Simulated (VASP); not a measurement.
Runs of VASP 6.6.1 on Sn. The structure is cubic, space group Fd-3m (No. 227). Conventional cell: a = 6.569 Å, b = 6.569 Å, c = 6.569 Å, α = 90.00°, β = 90.00°, γ = 90.00°. Sn (site symmetry -43m) has 4 Sn at 2.84 Å within 3.7 Å. This isn't the form of Sn at room conditions, which is tetragonal (white tin).

```csv
level,potentials or basis,spin,k mesh,cutoff (eV),gap on the mesh (eV),pressure (GPa)
PBEsol,"VASP PAW PBE potentials, release 64 (Sn_d)",off,4 × 4 × 4,500,none,0.0
r2SCAN,"VASP PAW PBE potentials, release 64 (Sn_d)",off,6 × 6 × 6,550,none,-0.1
LDA,"VASP PAW LDA potentials, release 64 (Sn_d)",off,4 × 4 × 4,500,none,-1.2
PBE,"VASP PAW PBE potentials, release 64 (Sn_d)","non-collinear, zero start, SOC",4 × 4 × 4,500,-,(a)
```

Alike in all rows: task single point; cell as given; smearing fermi-dirac 0.02 eV.

Question: Fill in the values left out.

Answer: (a) 2.0.

Caveats: some runs use coarse meshes; spin-orbit coupling is left out, which moves the levels of the heavy elements (at least some runs); the PAW data sets were made with another functional, which shifts forces and pressure a little (at least some runs).

A k mesh can miss the band edges, and rows without SOC leave out spin-orbit coupling on Sn.

A gap of «none» marks levels without a gap at the run's occupations.

Wall times with 2 atoms in the input: LDA single point, 6.2 s; PBEsol single point, 14 s; PBE single point with spin-orbit coupling, 70 s; r2SCAN single point, 1.9 min. They ran on one MPI rank of various AMD EPYC and Intel Xeon processors. Launch command of the longest: `mpirun -np 1 vasp_std > vasp.out`. Each time covers all that its run computed. The hosts were shared, so the times are rough.
